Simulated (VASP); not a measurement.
# Al4FeCo3 (P4/mmm) in VASP: single point with LDA

Aim: the single point of Al4FeCo3 with LDA.

All numbers are computed with VASP 6.6.1; they aren't measurements. Logs are shortened: lines on timing, memory, paths and dates and some standing lists are left out, and cuts for length are marked.

**1. The cell of the first run**

Symmetry: P4/mmm, No. 123, tetragonal system. Conventional cell: a = 4.036 Å, b = 4.036 Å, c = 5.711 Å, α = 90.00°, β = 90.00°, γ = 90.00°. Al (site symmetry 2mm) has 2 Fe at 2.46 Å and 6 Co at 2.46 to 2.48 Å and 6 Al at 2.82 to 2.89 Å within 3.3 Å. Within 3.3 Å of Fe (site symmetry 4/mmm) lie 8 Al at 2.46 Å and 6 Co at 2.85 to 2.86 Å. Within 3.3 Å of Co (site symmetry 4/mmm) lie 8 Al at 2.46 Å and 4 Fe at 2.85 Å and 2 Co at 2.86 Å. Co (site symmetry 4/mmm) has 8 Al at 2.48 Å and 6 Co at 2.85 to 2.86 Å within 3.3 Å. Co (site symmetry 4/mmm) has 8 Al at 2.48 Å and 4 Co at 2.85 Å and 2 Fe at 2.86 Å within 3.3 Å.

**2. Single point, LDA**

Contents of INCAR:

```
SYSTEM = Al4FeCo3
PREC = Accurate
ENCUT = 520
EDIFF = 1E-6
ISMEAR = 0
SIGMA = 0.1
LREAL = .False.
LASPH = .True.
NELM = 80
ALGO = Fast
ISIF = 2
LWAVE = .False.
LCHARG = .False.
NBANDS = 34
```

Contents of KPOINTS:

```
Automatic mesh
0
Gamma
  10 10 8
  0 0 0
```

Contents of POSCAR:

```
Al4FeCo3
1.0
    4.0361281021      0.0000000000      0.0000000000
    0.0000000000      4.0361281021      0.0000000000
    0.0000000000      0.0000000000      5.7113200318
Al Fe Co
4 1 3
Direct
    0.0000000000      0.5000000000      0.7528055529
    0.0000000000      0.5000000000      0.2471944471
    0.5000000000      0.0000000000      0.7528055529
    0.5000000000      0.0000000000      0.2471944471
    0.5000000000      0.5000000000      0.0000000000
    0.0000000000      0.0000000000      0.0000000000
    0.0000000000      0.0000000000      0.5000000000
    0.5000000000      0.5000000000      0.5000000000
```

Potentials or basis: VASP PAW LDA potentials, release 64 (Al, Fe, Co).

The run is started by

```
$ cat potpaw_LDA.64/Al/POTCAR potpaw_LDA.64/Fe/POTCAR potpaw_LDA.64/Co/POTCAR > POTCAR
$ mpirun -np 1 vasp_std > vasp.out
```

OUTCAR:

```text
SYSTEM = Al4FeCo3
   PREC = Accurate
   ENCUT = 520
   EDIFF = 1E-6
   ISMEAR = 0
   LREAL = .False.
   LASPH = .True.
   NELM = 80
   ISIF = 2

 ion  position               nearest neighbor table
   1  0.000  0.500  0.753-   5 2.46   6 2.46   6 2.46   5 2.46   7 2.48   7 2.48   8 2.48   8 2.48
                             2 2.82   3 2.85   3 2.85   3 2.85   3 2.85   2 2.89
   2  0.000  0.500  0.247-   5 2.46   6 2.46   6 2.46   5 2.46   7 2.48   7 2.48   8 2.48   8 2.48
                             1 2.82   4 2.85   4 2.85   4 2.85   4 2.85   1 2.89
   3  0.500  0.000  0.753-   5 2.46   6 2.46   5 2.46   6 2.46   7 2.48   8 2.48   8 2.48   7 2.48
                             4 2.82   1 2.85   1 2.85   1 2.85   1 2.85   4 2.89
   4  0.500  0.000  0.247-   5 2.46   6 2.46   5 2.46   6 2.46   7 2.48   8 2.48   8 2.48   7 2.48
                             3 2.82   2 2.85   2 2.85   2 2.85   2 2.85   3 2.89
   5  0.500  0.500  0.000-   1 2.46   2 2.46   3 2.46   4 2.46   3 2.46   4 2.46   1 2.46   2 2.46
                             6 2.85   6 2.85   6 2.85   6 2.85   8 2.86   8 2.86
   6  0.000  0.000  0.000-   1 2.46   2 2.46   3 2.46   4 2.46   1 2.46   2 2.46   3 2.46   4 2.46
                             5 2.85   5 2.85   5 2.85   5 2.85   7 2.86   7 2.86
   7  0.000  0.000  0.500-   1 2.48   2 2.48   3 2.48   4 2.48   1 2.48   2 2.48   3 2.48   4 2.48
                             8 2.85   8 2.85   8 2.85   8 2.85   6 2.86   6 2.86
   8  0.500  0.500  0.500-   1 2.48   2 2.48   3 2.48   4 2.48   3 2.48   4 2.48   1 2.48   2 2.48
                             7 2.85   7 2.85   7 2.85   7 2.85   5 2.86   5 2.86

  LATTYP: Found a simple tetragonal cell.
 ALAT       =     4.0361281021
 C/A-ratio  =     1.4150492470

  Lattice vectors:

 A1 = (   4.0361281021,   0.0000000000,   0.0000000000)
 A2 = (   0.0000000000,   4.0361281021,   0.0000000000)
 A3 = (   0.0000000000,   0.0000000000,   5.7113200318)

Analysis of symmetry for initial positions (statically):
=====================================================================
 Subroutine PRICEL returns:
 Original cell was already a primitive cell.

 Routine SETGRP: Setting up the symmetry group for a
 simple tetragonal supercell.

 Subroutine GETGRP returns: Found 16 space group operations
 (whereof 16 operations were pure point group operations)
 out of a pool of 16 trial point group operations.

The static configuration has the point symmetry D_4h.

Analysis of symmetry for dynamics (positions and initial velocities):
=====================================================================
 Subroutine PRICEL returns:
 Original cell was already a primitive cell.

 Routine SETGRP: Setting up the symmetry group for a
 simple tetragonal supercell.

 Subroutine GETGRP returns: Found 16 space group operations
 (whereof 16 operations were pure point group operations)
 out of a pool of 16 trial point group operations.

The dynamic configuration has the point symmetry D_4h.

 Subroutine INISYM returns: Found 16 space group operations
 (whereof 16 operations are pure point group operations),
 and found     1 'primitive' translations

----------------------------------------------------------------------------------------

                                     Primitive cell

  volume of cell :      93.0393

  direct lattice vectors                    reciprocal lattice vectors
     4.036128102  0.000000000  0.000000000     0.247762205  0.000000000  0.000000000
     0.000000000  4.036128102  0.000000000     0.000000000  0.247762205  0.000000000
     0.000000000  0.000000000  5.711320032     0.000000000  0.000000000  0.175090871

  length of vectors
     4.036128102  4.036128102  5.711320032     0.247762205  0.247762205  0.175090871

  position of ions in fractional coordinates (direct lattice)
     0.000000000  0.500000000  0.752805553
     0.000000000  0.500000000  0.247194447
     0.500000000  0.000000000  0.752805553
     0.500000000  0.000000000  0.247194447
     0.500000000  0.500000000  0.000000000
     0.000000000  0.000000000  0.000000000
     0.000000000  0.000000000  0.500000000
     0.500000000  0.500000000  0.500000000

  ion indices of the primitive-cell ions
   primitive index   ion index
                 1           1
                 2           2
                 3           3
                 4           4
                 5           5
                 6           6
                 7           7
                 8           8

----------------------------------------------------------------------------------------

 KPOINTS: Automatic mesh

Automatic generation of k-mesh.
 Grid dimensions read from file:
 generate k-points for:   10   10    8

 Generating k-lattice:

  Cartesian coordinates                     Fractional coordinates (reciprocal lattice)
     0.024776221  0.000000000  0.000000000     0.100000000  0.000000000  0.000000000
     0.000000000  0.024776221  0.000000000     0.000000000  0.100000000  0.000000000
     0.000000000  0.000000000  0.021886359     0.000000000  0.000000000  0.125000000

  Length of vectors
     0.024776221  0.024776221  0.021886359

  Shift w.r.t. Gamma in fractional coordinates (k-lattice)
     0.000000000  0.000000000  0.000000000

 Subroutine IBZKPT returns following result:
 ===========================================

 Found    105 irreducible k-points:

 Following reciprocal coordinates:
            Coordinates               Weight
  0.000000  0.000000  0.000000      1.000000
  0.100000  0.000000  0.000000      4.000000
  0.200000  0.000000  0.000000      4.000000
  0.300000  0.000000  0.000000      4.000000
  0.400000  0.000000  0.000000      4.000000
  0.500000  0.000000  0.000000      2.000000
[... 16 lines left out ...]
  0.100000  0.000000  0.125000      8.000000
  0.200000  0.000000  0.125000      8.000000
 [... further k-points ...]
   k-points           NKPTS =    105   k-points in BZ     NKDIM =    105   number of bands    NBANDS=     34
   number of dos      NEDOS =    301   number of ions     NIONS =      8
   total plane-waves  NPLWV =  37800
   dimension x,y,z NGX =    30 NGY =   30 NGZ =   42
   dimension x,y,z NGXF=    60 NGYF=   60 NGZF=   84
   ions per type =               4   1   3
   NGX,Y,Z   is equivalent  to a cutoff of  12.36, 12.36, 12.23 a.u.
   NGXF,Y,Z  is equivalent  to a cutoff of  24.71, 24.71, 24.45 a.u.
 SYSTEM =  Al4FeCo3
   PREC   = accura    normal or accurate (medium, high low for compatibility)
   ISTART =      0    job   : 0-new  1-cont  2-samecut
   ICHARG =      2    charge: 1-file 2-atom 10-const
   ISPIN  =      1    spin polarized calculation?
   LNONCOLLINEAR =      F non collinear calculations
   LSORBIT =      F    spin-orbit coupling
   LASPH  =      T    aspherical Exc in radial PAW
   ENCUT  =  520.0 eV  38.22 Ry    6.18 a.u.   7.50  7.50 10.62*2*pi/ulx,y,z
   NELM   =     80;   NELMIN=  2; NELMDL= -5     # of ELM steps
   EDIFF  = 0.1E-05   stopping-criterion for ELM
   LREAL  =      F    real-space projection
   EDIFFG = 0.1E-04   stopping-criterion for IOM
   NSW    =      0    number of steps for IOM
   IBRION =     -1    ionic relax: 0-MD 1-quasi-New 2-CG
   NFREE  =      0    steps in history (QN), initial steepest desc. (CG)
   ISIF   =      2    stress and relaxation
   ISYM   =      2    0-nonsym 1-usesym 2-fastsym
   POTIM  = 0.5000    time-step for ionic-motion
   TEBEG  =    0.0;   TEEND  =   0.0 temperature during run
   PSTRESS=    0.0 pullay stress
   NELECT =      47.0000    total number of electrons
   NUPDOWN=      -1.0000    fix difference up-down
   EMIN   =  10.00;   EMAX   =-10.00  energy-range for DOS
   EFERMI =   0.00;   METHOD = LEGACY
   ISMEAR =     0;   SIGMA  =   0.10  broadening in eV -4-tet -1-fermi 0-gaus
   EFERMI_NEDOS =   21; number of points for ismear=-14 and -15
   IALGO  =     68    algorithm
   IMIX   =      4    mixing-type and parameters
     AMIX     =   0.40;   BMIX     =  1.00
     AMIX_MAG =   1.60;   BMIX_MAG =  1.00
  volume/ion in A,a.u.               =      11.63        78.48
  Fermi-wavevector in a.u.,A,eV,Ry     =   1.303823  2.463868 23.129286  1.699955
  Thomas-Fermi vector in A             =   2.434800
   LORBIT       =      0    0 simple, 1 ext, 2 COOP (PROOUT), +10 PAW based schemes
   GGA     = CA    functional components
   LHFCALC =     F    Hartree Fock is set to
   AEXX    =    0.0000 exact exchange contribution
   IVDW    =     0    specifies the selected vdW correction
   LEPSILON=     F    determine dielectric tensor
   LRPA    =     F    only Hartree local field effects (RPA)
 non-spin polarized calculation
 RMM-DIIS sequential band-by-band and
 Gauss-broadening in eV      SIGMA  =   0.10
  energy-cutoff  :      520.00
  volume of cell :       93.04
 maximum number of plane-waves:      2566
   NGX = 15   NGY = 15   NGZ = 21

 number of electron      46.9999989 magnetization

 Free energy of the ion-electron system (eV)
  ---------------------------------------------------
  ext. energy  EPLUGINS =         0.00000000
  ---------------------------------------------------
  free energy    TOTEN  =       -55.40397721 eV

  energy without entropy =      -55.38958753  energy(sigma->0) =      -55.39678237

 E-fermi :   9.4417     XC(G=0): -12.4825

 val. band max:        9.4331438896   @ k =   0.3000   0.2000   0.0000
 cond. band min:       9.4530557932   @ k =   0.0000   0.0000   0.0000
 fundamental gap:      0.0199119037
 Fermi energy:         9.4416878834

 k-point     1 :       0.0000    0.0000    0.0000
  band No.  band energies     occupation
      1      -1.1704      2.00000
      2       3.0865      2.00000
      3       3.2505      2.00000
      4       4.5663      2.00000
      5       5.9068      2.00000
      6       5.9068      2.00000
[... 26 lines left out ...]
     33      15.7291      0.00000
     34      15.7428      0.00000

 k-point     2 :       0.1000    0.0000    0.0000
  band No.  band energies     occupation
      1      -1.0758      2.00000
      2       3.1402      2.00000
      3       3.3450      2.00000
      4       4.4360      2.00000
      5       5.8135      2.00000
      6       5.9410      2.00000
[... 26 lines left out ...]
     33      15.3595      0.00000
     34      15.4316      0.00000

 k-point     3 :       0.2000    0.0000    0.0000
  band No.  band energies     occupation
      1      -0.7938      2.00000
      2       3.2991      2.00000
      3       3.6238      2.00000
      4       3.8929      2.00000
      5       5.5542      2.00000
      6       6.0012      2.00000
[... 26 lines left out ...]
     33      14.7860      0.00000
     34      16.1082      0.00000

 k-point     4 :       0.3000    0.0000    0.0000
  band No.  band energies     occupation
      1      -0.3302      2.00000
      2       2.9881      2.00000
      3       3.5560      2.00000
      4       4.0756      2.00000
      5       5.1787      2.00000
      6       6.0447      2.00000
[... 26 lines left out ...]
     33      15.4875      0.00000
     34      16.0030      0.00000

 k-point     5 :       0.4000    0.0000    0.0000
  band No.  band energies     occupation
      1       0.3047      2.00000
      2       2.0089      2.00000
      3       3.8976      2.00000
      4       4.6633      2.00000
      5       4.7450      2.00000
      6       5.8382      2.00000
[... 621 lines left out ...]
 k-point    22 :       0.0000    0.0000    0.1250
  band No.  band energies     occupation
      1      -1.0965      2.00000
      2       2.2306      2.00000
      3       4.1429      2.00000
      4       4.6081      2.00000
      5       5.8430      2.00000
      6       5.9350      2.00000
[... 26 lines left out ...]
     33      15.7918      0.00000
     34      15.8354      0.00000

 k-point    23 :       0.1000    0.0000    0.1250
  band No.  band energies     occupation
      1      -1.0022      2.00000
      2       2.3087      2.00000
      3       4.2113      2.00000
      4       4.4779      2.00000
      5       5.7303      2.00000
      6       5.9815      2.00000
[... 26 lines left out ...]
     33      15.3083      0.00000
     34      15.6169      0.00000

 k-point    24 :       0.2000    0.0000    0.1250
  band No.  band energies     occupation
      1      -0.7210      2.00000
      2       2.5380      2.00000
      3       3.9386      2.00000
      4       4.4156      2.00000
      5       5.4359      2.00000
      6       6.0536      2.00000
[... 26 lines left out ...]
     33      14.7727      0.00000
     34      15.6654      0.00000

 [... further k-points ...]

------------------------ aborting loop because EDIFF is reached ----------------------------------------

  FORCE on cell =-STRESS in cart. coord.  units (eV):
  Direction    XX          YY          ZZ          XY          YZ          ZX
  --------------------------------------------------------------------------------------
  -------------------------------------------------------------------------------------
  Total       -6.3721029     -6.3721029     -6.3300862      0.0000000     -0.0000000      0.0000000
  in kB     -109.7304058   -109.7304058   -109.0068592      0.0000000     -0.0000000      0.0000000
  external PRESSURE =    -109.4892236 kB  Pullay stress =       0.0000000 kB

 VOLUME and BASIS-vectors are now :
 -----------------------------------------------------------------------------
  energy-cutoff  :      520.00
  volume of cell :       93.04
      direct lattice vectors                 reciprocal lattice vectors
     4.036128102  0.000000000  0.000000000     0.247762205  0.000000000  0.000000000
     0.000000000  4.036128102  0.000000000     0.000000000  0.247762205  0.000000000
     0.000000000  0.000000000  5.711320032     0.000000000  0.000000000  0.175090871

 POSITION                                       TOTAL-FORCE (eV/Angst)
 -----------------------------------------------------------------------------------
      0.00000      2.01806      4.29951        -0.000000     -0.000000     -0.018665
      0.00000      2.01806      1.41181        -0.000000     -0.000000      0.018665
      2.01806      0.00000      4.29951        -0.000000      0.000000     -0.018665
      2.01806      0.00000      1.41181         0.000000      0.000000      0.018665
      2.01806      2.01806      0.00000         0.000000      0.000000      0.000000
      0.00000      0.00000      0.00000         0.000000      0.000000      0.000000
      0.00000      0.00000      2.85566         0.000000      0.000000      0.000000
      2.01806      2.01806      2.85566         0.000000      0.000000      0.000000
 -----------------------------------------------------------------------------------
    total drift:                                0.000000      0.000000      0.000000

  FREE ENERGIE OF THE ION-ELECTRON SYSTEM (eV)
  ---------------------------------------------------
  free  energy   TOTEN  =       -55.4039772125 eV

  energy  without entropy=      -55.3895875313  energy(sigma->0) =      -55.39678237
```

Run time: 5.4 min. Hardware: 1 thread of Intel Xeon Platinum 8375C at 2.90GHz (Ice Lake), shared host; peak memory 0.39 GiB.

Results:

```yaml
Free_energy: -55.4040 eV
Pressure: -10.9 GPa
Largest_force: 0.019 eV/Å
Band_gap_on_the_k_mesh: zero (an odd number of electrons rules out a gap without spin polarisation)
```

Forces on the atoms (eV/Å):
```
Al   0.000  0.000 -0.019
Al   0.000  0.000  0.019
Al   0.000  0.000 -0.019
Al   0.000  0.000  0.019
Fe   0.000  0.000  0.000
Co   0.000  0.000  0.000
Co   0.000  0.000  0.000
Co   0.000  0.000  0.000
```

Caveat: the cell stands under tension; the run has no spin polarisation. Spin polarisation is off, so any magnetic state and its effect on volume and gap are missing.
